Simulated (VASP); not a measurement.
The system is AlN.

```
Al N
1.0
     9.38576    0.00000    0.00000
    -4.69288    8.12831    0.00000
     0.00000    0.00000   10.03391
Al N
36 36
Direct
  0.22263 0.11644 0.24593
  0.11534 0.22112 0.49860
  0.22473 0.10696 0.74818
  0.10924 0.21654 0.99363
  0.22188 0.44546 0.25264
  0.10751 0.55385 0.49161
  0.22362 0.44311 0.75148
  0.11336 0.56001 0.99872
  0.21426 0.77312 0.24584
  0.10219 0.89700 0.49004
  0.22156 0.77492 0.75220
  0.10626 0.88855 0.00105
  0.55357 0.11813 0.25048
  0.44353 0.22125 0.49885
  0.55493 0.11270 0.74883
  0.44381 0.22364 0.00350
  0.55886 0.44193 0.24496
  0.44572 0.55201 0.49543
  0.55584 0.44804 0.75443
  0.44372 0.55494 0.99946
  0.55223 0.77435 0.24805
  0.44086 0.88702 0.49336
  0.55243 0.77572 0.74738
  0.44723 0.88499 0.00357
  0.88778 0.11392 0.25062
  0.77481 0.22397 0.50358
  0.89049 0.10906 0.74665
  0.78306 0.22572 0.99675
  0.89028 0.44759 0.25165
  0.77206 0.55691 0.49620
  0.88506 0.44656 0.75168
  0.77659 0.56576 0.99992
  0.88866 0.76967 0.24714
  0.77337 0.88794 0.50318
  0.89428 0.77404 0.75718
  0.77360 0.89341 0.99656
  0.23032 0.11178 0.44018
  0.11422 0.22703 0.19023
  0.21529 0.11009 0.93967
  0.10975 0.22252 0.68503
  0.22008 0.43508 0.43470
  0.11581 0.54617 0.19354
  0.21970 0.44187 0.93642
  0.11092 0.55221 0.69462
  0.22101 0.77554 0.44696
  0.10265 0.89346 0.18744
  0.23006 0.76753 0.94644
  0.11515 0.88683 0.69157
  0.55480 0.10737 0.44856
  0.43630 0.20686 0.18987
  0.55365 0.10952 0.94809
  0.44670 0.21802 0.69962
  0.55003 0.44229 0.44477
  0.44260 0.54938 0.19302
  0.55072 0.44729 0.94583
  0.44518 0.55454 0.68932
  0.55705 0.77799 0.43576
  0.43465 0.88886 0.19476
  0.55426 0.78172 0.94049
  0.44346 0.88259 0.68762
  0.88826 0.10924 0.43879
  0.78123 0.22452 0.18665
  0.88923 0.11325 0.93781
  0.77726 0.22506 0.68322
  0.89132 0.44702 0.44122
  0.77452 0.55304 0.19376
  0.89804 0.43585 0.93141
  0.78196 0.55827 0.68911
  0.88911 0.77936 0.43757
  0.77592 0.88937 0.18923
  0.89591 0.77836 0.94194
  0.78095 0.88618 0.68620
```

Base run:

```yaml
Program: VASP 6.6.1
Functional: PBE
Potentials_or_basis: VASP PAW PBE potentials, release 64 (Al, N)
Cutoff: 600 eV
k_mesh: 3 × 3 × 2
Occupations: gaussian, width 0.01 eV
Spin: no spin polarisation
```

Its results: band gap on the k mesh 3.77 eV; pressure 1.2 GPa; largest force 3.327 eV/Å.

Q: The run is repeated on the same cell with these changes: functional from PBE to r2SCAN; cutoff from 600 eV to 660 eV. What comes out?

A: Band gap on the k mesh 4.41 eV; pressure -3.3 GPa; largest force 3.460 eV/Å.

Caveats: forces of over 1 eV/Å act on the atoms, so gaps and moduli don't describe the material at rest (at least some runs); the cell stands under tension (at least some runs); the PAW data sets were made with another functional, which shifts forces and pressure a little (at least some runs).

Wall-clock times with 72 atoms in the input: PBE single point, 28 min on 4 MPI ranks of Intel Xeon Platinum 8259CL (Skylake/Cascade Lake); r2SCAN single point, 46 min on 4 MPI ranks of Intel Xeon 6975P-C (Granite Rapids). Launch command: `mpirun -np 4 vasp_std > vasp.out`. The times give a sense of scale, and aren't a controlled comparison. The hosts were shared with other jobs, which can slow a run.
